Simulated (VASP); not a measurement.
The system is Si.

```
Si
1.0
    -3.32544    3.32544    1.92239
     3.32544   -3.32544    1.92239
     3.32544    3.32544   -1.92239
Si
4
Direct
  0.82120 0.17880 0.00000
  0.17880 0.82120 0.00000
  0.82120 0.82120 0.64240
  0.17880 0.17880 0.35760
```

Base run:

| Property | Result |
| --- | --- |
| Program | VASP 6.6.1 |
| Functional | PBE0 |
| Potentials or basis | VASP PAW PBE potentials, release 64 (Si) |
| Cutoff | 520 eV |
| k mesh | 6 × 6 × 6 |
| Occupations | fermi-dirac, width 0.05 eV |
| Spin | no spin polarisation |

Its results: band gap on the k mesh 1.45 eV (least direct gap 1.62 eV); pressure -0.5 GPa; largest force 0.030 eV/Å.

Question: The run is repeated on the same cell with these changes: functional from PBE0 to HSE06; occupations from fermi-dirac, width 0.05 eV to gaussian, width 0.01 eV. What comes out?

Answer: Band gap on the k mesh 0.80 eV (least direct gap 0.95 eV); pressure -0.3 GPa; largest force 0.026 eV/Å.

Caveats: the PAW data sets were made with another functional, which shifts forces and pressure a little.

A k mesh can miss the band edges.

Wall-clock times with 4 atoms in the input: HSE06 single point, 1.8 h; PBE0 single point, 2.3 h. They ran on 2 MPI ranks of Intel Xeon Platinum 8259CL (Skylake/Cascade Lake). Launch command: `mpirun -np 2 vasp_std > vasp.out`. This isn't a like-for-like benchmark. The hosts were shared with other jobs.
